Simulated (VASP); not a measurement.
# RaB (P-6m2) in VASP: further runs

RaB is run at these levels: PBEsol; tasks: single point.

Program: VASP 6.6.1. These are calculated values, not measurements. Logs are shortened: lines on timing, memory, paths and dates and some standing lists are left out, and cuts for length are marked.

## (1) The cell of the first run

It takes space group P-6m2 (No. 187, hexagonal). The conventional cell has a = 4.281 Å, b = 4.281 Å, c = 3.681 Å, α = 90.00°, β = 90.00°, γ = 120.00°. Within 4.1 Å of Ra (site symmetry -6m2) lie 6 B at 3.08 Å and 2 Ra at 3.68 Å. Within 4.1 Å of B (site symmetry -6m2) lie 6 Ra at 3.08 Å and 2 B at 3.68 Å.

## (2) Single point, PBEsol

INCAR

```
PREC = Accurate ; ENCUT = 520
EDIFF = 1E-7 ; ISMEAR = 0
SIGMA = 0.05 ; LREAL = False
LASPH = True ; NELM = 60
ALGO = Normal ; ISIF = 2
LWAVE = False ; LCHARG = True
GGA = PS ; LELF = True
LVHAR = True ; NBANDS = 14
```

KPOINTS

```
regular mesh
0
Gamma
  8 8 8
```

POSCAR

```
RaB
1.0
    4.2809439796      0.0000000000      0.0000000000
   -2.1404719898      3.7074062385      0.0000000000
    0.0000000000      0.0000000000      3.6807143125
Ra B
1 1
Direct
    0.0000000000      0.0000000000      0.0000000000
    0.6666666667      0.3333333333      0.5000000000
```

Potentials or basis: VASP PAW PBE potentials, release 64 (Ra_sv, B).

The run is started by

```
$ cat potpaw_PBE.64/Ra_sv/POTCAR potpaw_PBE.64/B/POTCAR > POTCAR
$ mpirun -np 1 vasp_std > vasp.out
```

OUTCAR:

```text
PREC = Accurate
   ENCUT = 520
   EDIFF = 1E-7
   ISMEAR = 0
   LREAL = False
   LASPH = True
   NELM = 60
   ISIF = 2
   GGA = PS

 ion  position               nearest neighbor table
   1  0.000  0.000  0.000-
   2  0.667  0.333  0.500-

  LATTYP: Found a hexagonal cell.
 ALAT       =     4.2809439796
 C/A-ratio  =     0.8597903477

  Lattice vectors:

 A1 = (   4.2809439796,   0.0000000000,   0.0000000000)
 A2 = (  -2.1404719898,   3.7074062385,   0.0000000000)
 A3 = (   0.0000000000,   0.0000000000,   3.6807143125)

Analysis of symmetry for initial positions (statically):
=====================================================================
 Subroutine PRICEL returns:
 Original cell was already a primitive cell.

 Routine SETGRP: Setting up the symmetry group for a
 hexagonal supercell.

 Subroutine GETGRP returns: Found 12 space group operations
 (whereof 12 operations were pure point group operations)
 out of a pool of 24 trial point group operations.

The static configuration has the point symmetry D_3h.

Analysis of symmetry for dynamics (positions and initial velocities):
=====================================================================
 Subroutine PRICEL returns:
 Original cell was already a primitive cell.

 Routine SETGRP: Setting up the symmetry group for a
 hexagonal supercell.

 Subroutine GETGRP returns: Found 12 space group operations
 (whereof 12 operations were pure point group operations)
 out of a pool of 24 trial point group operations.

The dynamic configuration has the point symmetry D_3h.

 Subroutine INISYM returns: Found 12 space group operations
 (whereof 12 operations are pure point group operations),
 and found     1 'primitive' translations

----------------------------------------------------------------------------------------

                                     Primitive cell

  volume of cell :      58.4173

  direct lattice vectors                    reciprocal lattice vectors
     4.280943980  0.000000000  0.000000000     0.233593339  0.134865177  0.000000000
    -2.140471990  3.707406238  0.000000000     0.000000000  0.269730355  0.000000000
     0.000000000  0.000000000  3.680714313     0.000000000  0.000000000  0.271686394

  length of vectors
     4.280943980  4.280943980  3.680714313     0.269730355  0.269730355  0.271686394

  position of ions in fractional coordinates (direct lattice)
     0.000000000  0.000000000  0.000000000
     0.666666667  0.333333333  0.500000000

  ion indices of the primitive-cell ions
   primitive index   ion index
[... 80 lines left out ...]
   ISIF   =      2    stress and relaxation
   ISYM   =      2    0-nonsym 1-usesym 2-fastsym
   POTIM  = 0.5000    time-step for ionic-motion
   TEBEG  =    0.0;   TEEND  =   0.0 temperature during run
   PSTRESS=    0.0 pullay stress
   NELECT =      13.0000    total number of electrons
   NUPDOWN=      -1.0000    fix difference up-down
   EMIN   =  10.00;   EMAX   =-10.00  energy-range for DOS
[... 5 lines left out ...]
     AMIX     =   0.40;   BMIX     =  1.00
     AMIX_MAG =   1.60;   BMIX_MAG =  1.00
  volume/ion in A,a.u.               =      29.21       197.11
  Fermi-wavevector in a.u.,A,eV,Ry     =   0.992069  1.874739 13.390874  0.984201
  Thomas-Fermi vector in A             =   2.123855
   LORBIT       =      0    0 simple, 1 ext, 2 COOP (PROOUT), +10 PAW based schemes
   GGA     = PS    functional components
   LHFCALC =     F    Hartree Fock is set to
   AEXX    =    0.0000 exact exchange contribution
   IVDW    =     0    specifies the selected vdW correction
   LEPSILON=     F    determine dielectric tensor
   LRPA    =     F    only Hartree local field effects (RPA)
 non-spin polarized calculation
 Gauss-broadening in eV      SIGMA  =   0.05
  energy-cutoff  :      520.00
  volume of cell :       58.42
 maximum number of plane-waves:      1588
 NGX is ok and might be reduce to    32
   NGX = 15   NGY = 15   NGZ = 13

 number of electron      13.0000000 magnetization

 Free energy of the ion-electron system (eV)
  ---------------------------------------------------
  ext. energy  EPLUGINS =         0.00000000
  ---------------------------------------------------
  free energy    TOTEN  =        -5.95687198 eV

  energy without entropy =       -5.95438324  energy(sigma->0) =       -5.95562761

 E-fermi :   3.5754     XC(G=0):  -9.2938

 val. band max:        3.5641933215   @ k =   0.0000   0.0000   0.0000
 cond. band min:       3.6074735977   @ k =   0.3750   0.2500   0.1250
 fundamental gap:      0.0432802762
 Fermi energy:         3.5753779579

 k-point     1 :       0.0000    0.0000    0.0000
  band No.  band energies     occupation
      1     -25.8981      2.00000
      2      -7.3787      2.00000
      3      -7.3787      2.00000
      4      -6.9449      2.00000
      5      -2.9415      2.00000
      6       3.5642      1.24826
      7       3.5642      1.24826
      8       4.6652      0.00000
      9       5.6089      0.00000
     10       6.4400      0.00000
     11       9.4059      0.00000
     12       9.4059      0.00000
     13      11.3819      0.00000
     14      11.3819      0.00000
[... 377 lines left out ...]
      1     -25.7853      2.00000
      2      -8.2152      2.00000
      3      -7.9274      2.00000
      4      -7.4433      2.00000
      5      -1.3586      2.00000
      6       2.2634      2.00000
      7       3.8259      0.00000
      8       4.1608      0.00000
      9       6.5316      0.00000
     10       8.2265      0.00000
     11       9.0581      0.00000
     12       9.8191      0.00000
     13      11.3754      0.00000
     14      11.7169      0.00000

 [... further k-points ...]

------------------------ aborting loop because EDIFF is reached ----------------------------------------

  FORCE on cell =-STRESS in cart. coord.  units (eV):
  Direction    XX          YY          ZZ          XY          YZ          ZX
  --------------------------------------------------------------------------------------
  -------------------------------------------------------------------------------------
  Total       -0.0018929     -0.0018929      0.0356023      0.0000000      0.0000000      0.0000000
  in kB       -0.0519148     -0.0519148      0.9764441      0.0000000      0.0000000      0.0000000
  external PRESSURE =       0.2908715 kB  Pullay stress =       0.0000000 kB

 VOLUME and BASIS-vectors are now :
 -----------------------------------------------------------------------------
  energy-cutoff  :      520.00
  volume of cell :       58.42
      direct lattice vectors                 reciprocal lattice vectors
     4.280943980  0.000000000  0.000000000     0.233593339  0.134865177  0.000000000
    -2.140471990  3.707406238  0.000000000     0.000000000  0.269730355  0.000000000
     0.000000000  0.000000000  3.680714313     0.000000000  0.000000000  0.271686394

 POSITION                                       TOTAL-FORCE (eV/Angst)
 -----------------------------------------------------------------------------------
      0.00000      0.00000      0.00000         0.000000      0.000000      0.000000
      2.14047      1.23580      1.84036        -0.000000      0.000000      0.000000
 -----------------------------------------------------------------------------------
    total drift:                               -0.000000      0.000000      0.000000

  FREE ENERGIE OF THE ION-ELECTRON SYSTEM (eV)
  ---------------------------------------------------
  free  energy   TOTEN  =        -5.9568719795 eV

  energy  without entropy=       -5.9543832367  energy(sigma->0) =       -5.95562761
```

OSZICAR:

```text
N       E                     dE             d eps       ncg     rms          rms(c)
DAV:   1     0.771535505697E+02    0.77154E+02   -0.48388E+03  1400   0.756E+02
DAV:   2    -0.198831326160E-01   -0.77173E+02   -0.73565E+02  1728   0.163E+02
DAV:   3    -0.604899896023E+01   -0.60291E+01   -0.59519E+01  2024   0.486E+01
DAV:   4    -0.620880659214E+01   -0.15981E+00   -0.15962E+00  2076   0.913E+00
DAV:   5    -0.621496944872E+01   -0.61629E-02   -0.61626E-02  2160   0.151E+00    0.101E+01
DAV:   6    -0.597928410901E+01    0.23569E+00   -0.30156E-01  1796   0.259E+00    0.604E+00
DAV:   7    -0.595962610807E+01    0.19658E-01   -0.18746E-01  1980   0.196E+00    0.355E+00
DAV:   8    -0.595742650274E+01    0.21996E-02   -0.17941E-02  1894   0.820E-01    0.198E-01
DAV:   9    -0.595687008691E+01    0.55642E-03   -0.21117E-03  1868   0.248E-01    0.433E-01
DAV:  10    -0.595686755083E+01    0.25361E-05   -0.25451E-04  1920   0.991E-02    0.312E-02
DAV:  11    -0.595687250156E+01   -0.49507E-05   -0.35897E-05  1954   0.318E-02    0.795E-02
DAV:  12    -0.595687188831E+01    0.61325E-06   -0.52221E-06  1812   0.133E-02    0.294E-02
DAV:  13    -0.595687197945E+01   -0.91144E-07   -0.57699E-07  1892   0.460E-03
   1 F= -.59568720E+01 E0= -.59556276E+01  d E =-.248874E-02
```

Run time: 31 s. Hardware: 1 thread of Intel Xeon Platinum 8375C at 2.90GHz (Ice Lake), shared host; peak memory 0.21 GiB.

What came out:

- Free energy: -5.9569 eV
- Pressure: 0.0 GPa
- Band gap on the k mesh: zero (an odd number of electrons rules out a gap without spin polarisation)

Levels at points of the mesh, in eV from the Fermi level:
| k point | band 4 | band 5 | band 6 | band 7 | band 8 | band 9 |
| --- | --- | --- | --- | --- | --- | --- |
| (0.00, 0.00, 0.00) | -10.52 | -6.52 | -0.01 | -0.01 | 1.09 | 2.03 |
| (0.50, 0.00, 0.00) | -10.37 | -4.86 | -1.35 | 0.97 | 1.14 | 1.32 |
| (0.00, 0.00, 0.50) | -10.68 | -3.99 | -2.25 | 0.31 | 0.31 | 3.79 |
| (0.50, 0.00, 0.50) | -10.88 | -5.39 | -0.89 | -0.57 | -0.13 | 3.66 |

Caveat: the PAW data sets were made with another functional, which shifts forces and pressure a little; spin-orbit coupling is left out, which moves the levels of the heavy elements; an odd number of electrons without spin polarisation forces a metal; a magnetic or distorted state may lie lower.

## (3) Single point, PBEsol

This run uses another cell than the first one, of 34.66 Å³/atom.

INCAR

```
SYSTEM = RaB
ALGO = Fast ; EDIFF = 1E-6
ENCUT = 520 ; GGA = PS
ISIF = 2 ; ISMEAR = 0
LASPH = .TRUE. ; LCHARG = .TRUE.
LELF = .TRUE. ; LREAL = .FALSE.
LVHAR = .TRUE. ; LWAVE = .FALSE.
NBANDS = 14 ; NELM = 80
PREC = Accurate ; SIGMA = 0.05
```

KPOINTS

```
k-points
0
G
  6 6 4
  0 0 0
```

POSCAR

```
RaB
1.0
    4.3445707732      0.0000000000      0.0000000000
   -2.1722853866      3.7625086581      0.0000000000
    0.0000000000      0.0000000000      4.2400858266
Ra B
1 1
Direct
    0.0000000000      0.0000000000      0.0000000000
    0.6666666667      0.3333333333      0.5000000000
```

Potentials or basis: VASP PAW PBE potentials, release 64 (Ra_sv, B).

The run is started by

```
$ cat potpaw_PBE.64/Ra_sv/POTCAR potpaw_PBE.64/B/POTCAR > POTCAR
$ mpirun -np 1 vasp_std > vasp.out
```

OUTCAR:

```text
SYSTEM = RaB
   EDIFF = 1E-6
   ENCUT = 520
   GGA = PS
   ISIF = 2
   ISMEAR = 0
   LASPH = .TRUE.
   LREAL = .FALSE.
   NELM = 80
   PREC = Accurate

 ion  position               nearest neighbor table
   1  0.000  0.000  0.000-
   2  0.667  0.333  0.500-

  LATTYP: Found a hexagonal cell.
 ALAT       =     4.3445707732
 C/A-ratio  =     0.9759504559

  Lattice vectors:

 A1 = (   4.3445707732,   0.0000000000,   0.0000000000)
 A2 = (  -2.1722853866,   3.7625086581,   0.0000000000)
 A3 = (   0.0000000000,   0.0000000000,   4.2400858266)

Analysis of symmetry for initial positions (statically):
=====================================================================
 Subroutine PRICEL returns:
 Original cell was already a primitive cell.

 Routine SETGRP: Setting up the symmetry group for a
 hexagonal supercell.

 Subroutine GETGRP returns: Found 12 space group operations
 (whereof 12 operations were pure point group operations)
 out of a pool of 24 trial point group operations.

The static configuration has the point symmetry D_3h.

Analysis of symmetry for dynamics (positions and initial velocities):
=====================================================================
 Subroutine PRICEL returns:
 Original cell was already a primitive cell.

 Routine SETGRP: Setting up the symmetry group for a
 hexagonal supercell.

 Subroutine GETGRP returns: Found 12 space group operations
 (whereof 12 operations were pure point group operations)
 out of a pool of 24 trial point group operations.

The dynamic configuration has the point symmetry D_3h.

 Subroutine INISYM returns: Found 12 space group operations
 (whereof 12 operations are pure point group operations),
 and found     1 'primitive' translations

----------------------------------------------------------------------------------------

                                     Primitive cell

  volume of cell :      69.3105

  direct lattice vectors                    reciprocal lattice vectors
[... 112 lines left out ...]
   LEPSILON=     F    determine dielectric tensor
   LRPA    =     F    only Hartree local field effects (RPA)
 non-spin polarized calculation
 RMM-DIIS sequential band-by-band and
 Gauss-broadening in eV      SIGMA  =   0.05
  energy-cutoff  :      520.00
  volume of cell :       69.31
 maximum number of plane-waves:      1884
   NGX = 17   NGY = 17   NGZ = 15

 number of electron      12.9999999 magnetization

 Free energy of the ion-electron system (eV)
  ---------------------------------------------------
  ext. energy  EPLUGINS =         0.00000000
  ---------------------------------------------------
  free energy    TOTEN  =        -5.77379147 eV

  energy without entropy =       -5.77111310  energy(sigma->0) =       -5.77245228

 E-fermi :   2.6311     XC(G=0):  -8.6354

 val. band max:        2.6244593425   @ k =   0.3333   0.3333   0.2500
 cond. band min:       2.7705866701   @ k =   0.3333  -0.0000   0.5000
 fundamental gap:      0.1461273276
 Fermi energy:         2.6311488238

 k-point     1 :       0.0000    0.0000    0.0000
  band No.  band energies     occupation
      1     -27.0640      2.00000
      2      -8.5863      2.00000
      3      -8.5092      2.00000
      4      -8.5092      2.00000
      5      -3.5678      2.00000
      6       3.1603      0.00000
      7       3.1603      0.00000
      8       3.5893      0.00000
      9       3.9196      0.00000
     10       5.4946      0.00000
     11       7.6969      0.00000
     12       7.6969      0.00000
     13       9.1324      0.00000
     14       9.4322      0.00000
[... 326 lines left out ...]
      1     -26.9935      2.00000
      2      -9.1117      2.00000
      3      -9.0245      2.00000
      4      -8.9593      2.00000
      5      -2.5782      2.00000
      6       1.2380      2.00000
      7       2.5087      1.99947
      8       3.7259      0.00000
      9       5.6870      0.00000
     10       7.6441      0.00000
     11       8.6458      0.00000
     12       8.7381      0.00000
     13       9.8606      0.00000
     14      10.1040      0.00000

------------------------ aborting loop because EDIFF is reached ----------------------------------------

  FORCE on cell =-STRESS in cart. coord.  units (eV):
  Direction    XX          YY          ZZ          XY          YZ          ZX
  --------------------------------------------------------------------------------------
  -------------------------------------------------------------------------------------
  Total       -0.9517176     -0.9517176     -2.3316874      0.0000000      0.0000000      0.0000000
  in kB      -21.9998471    -21.9998471    -53.8991451      0.0000000      0.0000000      0.0000000
  external PRESSURE =     -32.6329464 kB  Pullay stress =       0.0000000 kB

 VOLUME and BASIS-vectors are now :
 -----------------------------------------------------------------------------
  energy-cutoff  :      520.00
  volume of cell :       69.31
      direct lattice vectors                 reciprocal lattice vectors
     4.344570773  0.000000000  0.000000000     0.230172335  0.132890060  0.000000000
    -2.172285387  3.762508658  0.000000000     0.000000000  0.265780119  0.000000000
     0.000000000  0.000000000  4.240085827     0.000000000  0.000000000  0.235844283

 POSITION                                       TOTAL-FORCE (eV/Angst)
 -----------------------------------------------------------------------------------
      0.00000      0.00000      0.00000        -0.000000      0.000000      0.000000
      2.17229      1.25417      2.12004         0.000000     -0.000000      0.000000
 -----------------------------------------------------------------------------------
    total drift:                               -0.000000      0.000000      0.000000

  FREE ENERGIE OF THE ION-ELECTRON SYSTEM (eV)
  ---------------------------------------------------
  free  energy   TOTEN  =        -5.7737914664 eV

  energy  without entropy=       -5.7711130989  energy(sigma->0) =       -5.77245228
```

OSZICAR:

```text
N       E                     dE             d eps       ncg     rms          rms(c)
DAV:   1     0.748458128509E+02    0.74846E+02   -0.47827E+03   588   0.748E+02
DAV:   2    -0.211732271716E+00   -0.75058E+02   -0.72247E+02   766   0.155E+02
DAV:   3    -0.579095778055E+01   -0.55792E+01   -0.55350E+01   834   0.444E+01
DAV:   4    -0.593777392337E+01   -0.14682E+00   -0.14661E+00   874   0.874E+00
DAV:   5    -0.594610940139E+01   -0.83355E-02   -0.83349E-02   906   0.177E+00    0.870E+00
RMM:   6    -0.578696396608E+01    0.15915E+00   -0.14786E-01   631   0.143E+00    0.581E+00
RMM:   7    -0.577752858056E+01    0.94354E-02   -0.10984E-01   707   0.127E+00    0.204E+00
RMM:   8    -0.577383129219E+01    0.36973E-02   -0.15974E-02   699   0.718E-01    0.346E-01
RMM:   9    -0.577373539660E+01    0.95896E-04   -0.22178E-03   865   0.238E-01    0.201E-01
RMM:  10    -0.577378628559E+01   -0.50889E-04   -0.53505E-04   920   0.109E-01    0.633E-02
RMM:  11    -0.577378673286E+01   -0.44727E-06   -0.15135E-04   896   0.668E-02    0.235E-02
RMM:  12    -0.577379019713E+01   -0.34643E-05   -0.44291E-05   998   0.319E-02    0.230E-02
RMM:  13    -0.577379123965E+01   -0.10425E-05   -0.13439E-05   894   0.170E-02    0.267E-03
RMM:  14    -0.577379146643E+01   -0.22678E-06   -0.38656E-06   684   0.972E-03
   1 F= -.57737915E+01 E0= -.57724523E+01  d E =-.267837E-02
```

Run time: 18 s. Hardware: 1 thread of Intel Xeon Platinum 8375C at 2.90GHz (Ice Lake), shared host; peak memory 0.19 GiB.

Results:

| Property | Result |
| --- | --- |
| Free energy | -5.7738 eV |
| Pressure | -3.3 GPa |
| Band gap on the k mesh | zero (an odd number of electrons rules out a gap without spin polarisation) |

Levels at points of the mesh, in eV from the Fermi level:
```
           k point  band 2  band 3  band 4  band 5  band 6  band 7  band 8  band 9  band 10  band 11
(0.00, 0.00, 0.00)  -11.22  -11.14  -11.14   -6.20    0.53    0.53    0.96    1.29     2.86     5.07
(0.50, 0.00, 0.00)  -12.04  -11.34  -11.08   -4.86   -1.43    0.27    1.07    1.35     5.42     5.51
(0.00, 0.00, 0.50)  -12.06  -11.06  -11.06   -4.46   -2.12    0.80    0.80    3.46     3.46     3.80
(0.50, 0.00, 0.50)  -11.86  -11.78  -11.24   -5.20   -0.74   -0.26   -0.03    2.91     4.87     7.17
```

Caveat: the k points lie up to 0.37 Å⁻¹ apart, too coarse for converged energies and pressures of a metal; the PAW data sets were made with another functional, which shifts forces and pressure a little; spin-orbit coupling is left out, which moves the levels of the heavy elements; an odd number of electrons without spin polarisation forces a metal; a magnetic or distorted state may lie lower.

The gap in the log of VASP goes by the Fermi energy; the results here count the filled bands.